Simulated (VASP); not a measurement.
Here is a VASP 6.6.1 calculation.

The input POSCAR:

```
MgSi15C15
1.0
    6.1879230300      0.0000000600      0.0000000000
   -3.0939615600      5.3588985100      0.0000000000
    0.0000000000      0.0000000000     10.1287833600
Si Mg C
15 1 15
Direct
    0.3361007300      0.1681815800      0.9361145800
    0.0064947700     -0.0044868600      0.6884377900
    0.0000935200      0.0041973200      0.1857238800
    0.3368289900      0.6668791700      0.9371758600
    0.1637235000      0.8248932200      0.4400516200
    0.0063627400      0.5018666700      0.6865655000
    0.0004289000      0.4979237400      0.1881406200
    0.8382467100      0.1668777300      0.9375203400
    0.6745674300      0.3488430400      0.4373079800
    0.5053992100      0.0008619100      0.6881414600
    0.4987475700      0.0057360800      0.1874946700
    0.8388757400      0.6677018500      0.9369852000
    0.6101903700      0.8025417400      0.4289537700
    0.5106805400      0.5078827400      0.6863769100
    0.4926590400      0.4947091900      0.1851668200
    0.1507017800      0.2922375600      0.4459596800
    0.3426848800      0.1708695700      0.7475021800
    0.1620160300      0.3308240700      0.2400145200
    0.0014274000     -0.0017682600     -0.0012857400
    0.3400767900      0.6680311300      0.7499776600
    0.1631590700      0.8366965800      0.2515099000
   -0.0059034600      0.5096032700      0.5056930200
    0.0026109100      0.5017606600     -0.0003960300
    0.8394013500      0.1645791900      0.7475986400
    0.6664081400      0.3383597400      0.2500394700
    0.5048502200      0.0118547100      0.5019452300
    0.5018453800      0.0018777100     -0.0002721900
    0.8420768500      0.6671147300      0.7508804200
    0.6610062000      0.8331162200      0.2477215900
    0.5268115900      0.5172323900      0.5059567600
    0.5054535300      0.5024752500     -0.0019729500
```

INCAR.step1

```
  PREC = Accurate
  ENCUT = 580
  ISMEAR = -1
  SIGMA = 0.01
  LREAL = Auto
  LASPH = T
  NELM = 120
  NBANDS = 82
  GGA = PE
  ALGO = Normal
  EDIFF = 1E-5
  LWAVE = T
  LCHARG = F
  GGA_COMPAT = F
```

File INCAR.step2:

```
  PREC = Accurate
  ENCUT = 580
  EDIFF = 1E-6
  ISMEAR = -1
  SIGMA = 0.01
  LREAL = Auto
  LASPH = T
  NELM = 120
  ALGO = Normal
  ISIF = 2
  LWAVE = F
  LCHARG = F
  METAGGA = R2SCAN
  LMIXTAU = T
  NBANDS = 82
  ISTART = 1
  GGA_COMPAT = F
```

KPOINTS

```
Automatic mesh
0
Gamma
  1 1 1
  0.25 0.25 0.25
```

Potentials or basis: VASP PAW PBE potentials, release 64 (Si, Mg, C).

Run with:

```bash
$ cat potpaw_PBE.64/Si/POTCAR potpaw_PBE.64/Mg/POTCAR potpaw_PBE.64/C/POTCAR > POTCAR
$ cp INCAR.step1 INCAR
$ mpirun -np 1 vasp_std > vasp.out
$ cp INCAR.step2 INCAR
$ mpirun -np 1 vasp_std > vasp.out
```

(1) Predict the band gap on the k mesh.

(2) What does it give for the largest force?

(3) Estimate the pressure.

Results:

(1) 1.68 eV.

(2) 0.500 eV/Å.

(3) -2.1 GPa.

Caveat: the k points lie up to 0.59 Å⁻¹ apart; the PAW data sets were made with another functional, which shifts forces and pressure a little.

The r2SCAN single point behind this (31 atoms in its input) took 30 min on one MPI rank of Intel Xeon 8259CL. The host was shared with other jobs, which can slow a run.
